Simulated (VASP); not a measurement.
# Mg3Te (Cm) in VASP: single point with PBEsol

Aim: the single point of Mg3Te with PBEsol.

Everything below comes from runs of VASP 6.6.1. Logs are shortened: lines on timing, memory, paths and dates and some standing lists are left out, and cuts for length are marked.

## (1) The cell of the first run

It takes space group Cm (No. 8, monoclinic). The conventional cell has a = 6.356 Å, b = 6.235 Å, c = 6.407 Å, α = 90.00°, β = 119.69°, γ = 90.00°. Mg (site symmetry m) has 4 Te at 3.09 to 3.27 Å and 8 Mg at 3.51 to 3.65 Å within 4.1 Å. Within 4.0 Å of Mg (site symmetry 1) lie 8 Mg at 3.06 to 3.65 Å and 4 Te at 3.47 to 3.64 Å. Within 4.1 Å of Te (site symmetry m) lie 12 Mg at 3.09 to 3.64 Å.

## (2) Single point, PBEsol (strained and its atoms moved)

Contents of INCAR:

```
  PREC = Accurate
  ENCUT = 520
  EDIFF = 1E-6
  ISMEAR = 0
  SIGMA = 0.1
  LREAL = F
  LASPH = T
  NELM = 60
  ALGO = Fast
  ISIF = 2
  LWAVE = F
  LCHARG = F
  GGA = PS
  NBANDS = 14
```

Contents of KPOINTS:

```
Automatic mesh
0
Gamma
  12 12 12
```

Contents of POSCAR:

```
Mg3Te
1.0
   -2.2455575286      2.2455575286      5.5651581894
    2.2489383210     -2.2489383210      5.5678965702
    2.2027703286      2.2061511210     -5.5665273798
Mg Te
3 1
Direct
    0.5036279145      0.5033272334      0.0000000000
    0.7591009699      0.2455674890      0.5092190562
    0.2498819137      0.7363484328      0.4907809438
   -0.0126107981      0.0147568448      0.0000000000
```

Potentials or basis: VASP PAW PBE potentials, release 64 (Mg, Te).

Launch:

```bash
$ cat potpaw_PBE.64/Mg/POTCAR potpaw_PBE.64/Te/POTCAR > POTCAR
$ mpirun -np 1 vasp_std > vasp.out
```

OUTCAR:

```text
PREC = Accurate
   ENCUT = 520
   EDIFF = 1E-6
   ISMEAR = 0
   LREAL = F
   LASPH = T
   NELM = 60
   ISIF = 2
   GGA = PS

 ion  position               nearest neighbor table
   1  0.504  0.503  0.000-   4 3.09   4 3.12   4 3.12   4 3.27   2 3.51   3 3.51   2 3.52   3 3.52
                             3 3.58   2 3.58   3 3.65   2 3.65
   2  0.759  0.246  0.509-   3 3.06   3 3.18   3 3.18   3 3.18   4 3.47   1 3.51   1 3.52   4 3.55
                             1 3.58   4 3.61   4 3.64   1 3.65
   3  0.250  0.736  0.491-   2 3.06   2 3.18   2 3.18   2 3.18   4 3.47   1 3.51   1 3.52   4 3.55
                             1 3.58   4 3.61   4 3.64   1 3.65
   4  0.987  0.015  0.000-   1 3.09   1 3.12   1 3.12   1 3.27   2 3.47   3 3.47   3 3.55   2 3.55
                             2 3.61   3 3.61   3 3.64   2 3.64

  LATTYP: Found a base centered monoclinic cell.
 ALAT       =     6.3561775764
 B/A-ratio  =     0.9809600872
 C/A-ratio  =     1.0080742524
 COS(beta)  =    -0.4952478410

  Lattice vectors:

 A1 = (  -4.4517086496,   0.0427872000,  -0.0013691904)
 A2 = (  -0.0427872000,   4.4517086496,  -0.0013691904)
 A3 = (   2.2455575286,  -2.2455575286,  -5.5651581894)

Analysis of symmetry for initial positions (statically):
=====================================================================
 Subroutine PRICEL returns:
 Original cell was already a primitive cell.

 Routine SETGRP: Setting up the symmetry group for a
 base centered monoclinic supercell.

 Subroutine GETGRP returns: Found  2 space group operations
 (whereof  2 operations were pure point group operations)
 out of a pool of  4 trial point group operations.

The static configuration has the point symmetry C_1h.

Analysis of symmetry for dynamics (positions and initial velocities):
=====================================================================
 Subroutine PRICEL returns:
 Original cell was already a primitive cell.

 Routine SETGRP: Setting up the symmetry group for a
 base centered monoclinic supercell.

 Subroutine GETGRP returns: Found  2 space group operations
 (whereof  2 operations were pure point group operations)
 out of a pool of  4 trial point group operations.

The dynamic configuration has the point symmetry C_1h.

 Subroutine INISYM returns: Found  2 space group operations
 (whereof  2 operations are pure point group operations),
 and found     1 'primitive' translations

----------------------------------------------------------------------------------------

                                     Primitive cell

  volume of cell :     110.3056

  direct lattice vectors                    reciprocal lattice vectors
    -2.245557529  2.245557529  5.565158189     0.002131854  0.224680987  0.089890189
     2.248938321 -2.248938321  5.567896570     0.224626260  0.002186581  0.089755058
     2.202770329  2.206151121 -5.566527380     0.226812841  0.226812841  0.000000000

  length of vectors
     6.407498958  6.412247606  6.380088319     0.242004828  0.241904337  0.320761796

  position of ions in fractional coordinates (direct lattice)
     0.503627915  0.503327233  0.000000000
     0.759100970  0.245567489  0.509219056
     0.249881914  0.736348433  0.490780944
     0.987389202  0.014756845  0.000000000

  ion indices of the primitive-cell ions
   primitive index   ion index
                 1           1
                 2           2
                 3           3
                 4           4

----------------------------------------------------------------------------------------

 KPOINTS: Automatic mesh

Automatic generation of k-mesh.
 Grid dimensions read from file:
 generate k-points for:   12   12   12

 Generating k-lattice:

  Cartesian coordinates                     Fractional coordinates (reciprocal lattice)
     0.000177655  0.018723416  0.007490849     0.083333333  0.000000000 -0.000000000
     0.018718855  0.000182215  0.007479588     0.000000000  0.083333333 -0.000000000
     0.018901070  0.018901070  0.000000000     0.000000000  0.000000000  0.083333333

  Length of vectors
     0.020167069  0.020158695  0.026730150

  Shift w.r.t. Gamma in fractional coordinates (k-lattice)
     0.000000000  0.000000000  0.000000000

 Subroutine IBZKPT returns following result:
 ===========================================

 Found    476 irreducible k-points:

 Following reciprocal coordinates:
            Coordinates               Weight
  0.000000  0.000000  0.000000      1.000000
  0.083333 -0.000000 -0.000000      4.000000
  0.166667  0.000000  0.000000      4.000000
  0.250000 -0.000000  0.000000      4.000000
  0.333333 -0.000000 -0.000000      4.000000
  0.416667 -0.000000  0.000000      4.000000
[... 16 lines left out ...]
  0.250000  0.166667  0.000000      4.000000
  0.333333  0.166667  0.000000      4.000000
 [... further k-points ...]
   k-points           NKPTS =    476   k-points in BZ     NKDIM =    476   number of bands    NBANDS=     14
   number of dos      NEDOS =    301   number of ions     NIONS =      4
   total plane-waves  NPLWV = 110592
   dimension x,y,z NGX =    48 NGY =   48 NGZ =   48
   dimension x,y,z NGXF=    96 NGYF=   96 NGZF=   96
   ions per type =               3   1
   NGX,Y,Z   is equivalent  to a cutoff of  12.45, 12.44, 12.51 a.u.
   NGXF,Y,Z  is equivalent  to a cutoff of  24.91, 24.89, 25.01 a.u.
 SYSTEM =  unknown system
   PREC   = accura    normal or accurate (medium, high low for compatibility)
   ISTART =      0    job   : 0-new  1-cont  2-samecut
   ICHARG =      2    charge: 1-file 2-atom 10-const
   ISPIN  =      1    spin polarized calculation?
   LNONCOLLINEAR =      F non collinear calculations
   LSORBIT =      F    spin-orbit coupling
   LASPH  =      T    aspherical Exc in radial PAW
   ENCUT  =  520.0 eV  38.22 Ry    6.18 a.u.  11.91 11.92 11.86*2*pi/ulx,y,z
   NELM   =     60;   NELMIN=  2; NELMDL= -5     # of ELM steps
   EDIFF  = 0.1E-05   stopping-criterion for ELM
   LREAL  =      F    real-space projection
   EDIFFG = 0.1E-04   stopping-criterion for IOM
   NSW    =      0    number of steps for IOM
   IBRION =     -1    ionic relax: 0-MD 1-quasi-New 2-CG
   NFREE  =      0    steps in history (QN), initial steepest desc. (CG)
   ISIF   =      2    stress and relaxation
   ISYM   =      2    0-nonsym 1-usesym 2-fastsym
   POTIM  = 0.5000    time-step for ionic-motion
   TEBEG  =    0.0;   TEEND  =   0.0 temperature during run
   PSTRESS=    0.0 pullay stress
   NELECT =      12.0000    total number of electrons
   NUPDOWN=      -1.0000    fix difference up-down
   EMIN   =  10.00;   EMAX   =-10.00  energy-range for DOS
   EFERMI =   0.00;   METHOD = LEGACY
   ISMEAR =     0;   SIGMA  =   0.10  broadening in eV -4-tet -1-fermi 0-gaus
   EFERMI_NEDOS =   21; number of points for ismear=-14 and -15
   IALGO  =     68    algorithm
   IMIX   =      4    mixing-type and parameters
     AMIX     =   0.40;   BMIX     =  1.00
     AMIX_MAG =   1.60;   BMIX_MAG =  1.00
  volume/ion in A,a.u.               =      27.58       186.09
  Fermi-wavevector in a.u.,A,eV,Ry     =   0.781513  1.476845  8.309923  0.610762
  Thomas-Fermi vector in A             =   1.885046
   LORBIT       =      0    0 simple, 1 ext, 2 COOP (PROOUT), +10 PAW based schemes
   GGA     = PS    functional components
   LHFCALC =     F    Hartree Fock is set to
   AEXX    =    0.0000 exact exchange contribution
   IVDW    =     0    specifies the selected vdW correction
   LEPSILON=     F    determine dielectric tensor
   LRPA    =     F    only Hartree local field effects (RPA)
 non-spin polarized calculation
 RMM-DIIS sequential band-by-band and
 Gauss-broadening in eV      SIGMA  =   0.10
  energy-cutoff  :      520.00
  volume of cell :      110.31
 maximum number of plane-waves:      3003
   NGX = 23   NGY = 23   NGZ = 23

 number of electron      12.0000000 magnetization

 Free energy of the ion-electron system (eV)
  ---------------------------------------------------
  ext. energy  EPLUGINS =         0.00000000
  ---------------------------------------------------
  free energy    TOTEN  =        -9.15072455 eV

  energy without entropy =       -9.13784030  energy(sigma->0) =       -9.14428243

 E-fermi :   3.4629     XC(G=0):  -8.5409

 val. band max:        3.4611996316   @ k =  -0.3333   0.0000   0.1667
 cond. band min:       3.4639248456   @ k =  -0.2500  -0.2500   0.1667
 fundamental gap:      0.0027252140
 Fermi energy:         3.4629043568

 k-point     1 :       0.0000    0.0000    0.0000
  band No.  band energies     occupation
      1      -8.1992      2.00000
      2      -0.7091      2.00000
      3      -0.1999      2.00000
      4       1.0928      2.00000
      5       1.2062      2.00000
      6       3.5529      0.20298
      7       4.7511      0.00000
      8       5.0899      0.00000
      9       5.1380      0.00000
     10       5.5131      0.00000
     11       6.6423      0.00000
     12       9.2619      0.00000
     13       9.7122      0.00000
     14      10.0762      0.00000

 k-point     2 :       0.0833   -0.0000   -0.0000
  band No.  band energies     occupation
      1      -8.1767      2.00000
      2      -0.8348      2.00000
      3      -0.0801      2.00000
      4       0.9687      2.00000
      5       1.1853      2.00000
      6       3.7217      0.00025
      7       4.1437      0.00000
      8       5.1446      0.00000
      9       5.4914      0.00000
     10       5.7034      0.00000
     11       7.1288      0.00000
     12       8.6538      0.00000
     13       9.2055      0.00000
     14      10.0136      0.00000

 k-point     3 :       0.1667    0.0000    0.0000
  band No.  band energies     occupation
      1      -8.1136      2.00000
      2      -1.0583      2.00000
      3      -0.0608      2.00000
      4       0.8729      2.00000
      5       1.2393      2.00000
      6       3.2567      1.99646
      7       4.1743      0.00000
      8       5.3277      0.00000
      9       5.8217      0.00000
     10       6.2374      0.00000
     11       7.8119      0.00000
     12       8.0147      0.00000
     13       8.5949      0.00000
     14       9.6742      0.00000

 k-point     4 :       0.2500   -0.0000    0.0000
  band No.  band energies     occupation
      1      -8.0230      2.00000
      2      -1.3281      2.00000
      3      -0.2658      2.00000
      4       1.0664      2.00000
      5       1.3306      2.00000
      6       2.6952      2.00000
      7       4.4717      0.00000
      8       5.6093      0.00000
      9       6.2095      0.00000
     10       6.6590      0.00000
     11       7.2052      0.00000
     12       7.8680      0.00000
     13       8.5402      0.00000
     14      10.1378      0.00000

 k-point     5 :       0.3333   -0.0000   -0.0000
  band No.  band energies     occupation
      1      -7.9263      2.00000
      2      -1.6324      2.00000
      3      -0.3669      2.00000
      4       1.0499      2.00000
      5       1.4326      2.00000
      6       2.6744      2.00000
      7       4.7064      0.00000
      8       5.8658      0.00000
      9       6.1947      0.00000
     10       6.5806      0.00000
     11       6.8597      0.00000
[... 276 lines left out ...]
 k-point    22 :       0.1667    0.1667    0.0000
  band No.  band energies     occupation
      1      -8.0230      2.00000
      2      -1.2998      2.00000
      3      -0.0817      2.00000
      4       0.4333      2.00000
      5       1.5558      2.00000
      6       3.4510      1.13371
      7       3.9270      0.00000
      8       5.1116      0.00000
      9       6.3570      0.00000
     10       6.6575      0.00000
     11       7.3218      0.00000
     12       8.6697      0.00000
     13       9.0351      0.00000
     14       9.9477      0.00000

 k-point    23 :       0.2500    0.1667    0.0000
  band No.  band energies     occupation
      1      -7.9355      2.00000
      2      -1.3759      2.00000
      3      -0.3722      2.00000
      4       0.3411      2.00000
      5       1.7566      2.00000
      6       3.2723      1.99298
      7       3.9944      0.00000
      8       5.4127      0.00000
      9       5.8744      0.00000
     10       6.9658      0.00000
     11       7.2539      0.00000
     12       8.5864      0.00000
     13       8.8642      0.00000
     14       9.7252      0.00000

 k-point    24 :       0.3333    0.1667    0.0000
  band No.  band energies     occupation
      1      -7.8458      2.00000
      2      -1.5178      2.00000
      3      -0.5541      2.00000
      4       0.4227      2.00000
      5       1.6340      2.00000
      6       3.3557      1.87046
      7       4.1381      0.00000
      8       5.2725      0.00000
      9       5.8332      0.00000
     10       6.5170      0.00000
     11       7.5075      0.00000
     12       7.9509      0.00000
     13       9.1239      0.00000
     14       9.5228      0.00000

 [... further k-points ...]
[... 5 lines left out ...]
  --------------------------------------------------------------------------------------
  -------------------------------------------------------------------------------------
  Total       -3.3116938     -3.3116938     -2.6496104      0.2027859     -0.0361782      0.0361782
  in kB      -48.1020016    -48.1020016    -38.4853096      2.9454431     -0.5254846      0.5254843
  external PRESSURE =     -44.8964376 kB  Pullay stress =       0.0000000 kB

 VOLUME and BASIS-vectors are now :
 -----------------------------------------------------------------------------
  energy-cutoff  :      520.00
  volume of cell :      110.31
      direct lattice vectors                 reciprocal lattice vectors
    -2.245557529  2.245557529  5.565158189     0.002131854  0.224680987  0.089890189
     2.248938321 -2.248938321  5.567896570     0.224626260  0.002186581  0.089755058
     2.202770329  2.206151121 -5.566527380     0.226812841  0.226812841  0.000000000

 POSITION                                       TOTAL-FORCE (eV/Angst)
 -----------------------------------------------------------------------------------
      0.00103     -0.00103      5.60524         0.031820     -0.031820     -0.053713
     -0.03065      2.27575      2.75723        -0.088191     -0.062652      0.038631
      2.17596     -0.01214      2.75860         0.062652      0.088191      0.038631
     -2.18405      2.18405      5.57714        -0.006281      0.006281     -0.023549
 -----------------------------------------------------------------------------------
    total drift:                                0.000013     -0.000013     -0.000034

  FREE ENERGIE OF THE ION-ELECTRON SYSTEM (eV)
  ---------------------------------------------------
  free  energy   TOTEN  =        -9.1507245545 eV

  energy  without entropy=       -9.1378403047  energy(sigma->0) =       -9.14428243
```

Run time: 7.6 min. Hardware: 1 thread of Intel Xeon 6975P-C (Granite Rapids), shared host; peak memory 0.91 GiB.

What came out:

| Quantity | Value |
| --- | --- |
| Free energy | -9.1507 eV |
| Pressure | -4.5 GPa |
| Largest force | 0.115 eV/Å |
| Band gap on the k mesh | zero (bands 6 and 7 overlap by 1.48 eV) |

Forces in eV/Å, atoms in the order of the input:
```
Mg   0.032 -0.032 -0.054
Mg  -0.088 -0.063  0.039
Mg   0.063  0.088  0.039
Te  -0.006  0.006 -0.024
```

Stress tensor (GPa, compression positive):
```
-4.81  0.29  0.05
 0.29 -4.81 -0.05
 0.05 -0.05 -3.85
```

Caveat: the cell differs from its parent crystal (strained and its atoms moved); the cell stands under tension; the PAW data sets were made with another functional, which shifts forces and pressure a little; spin-orbit coupling is left out, which moves the levels of the heavy elements.
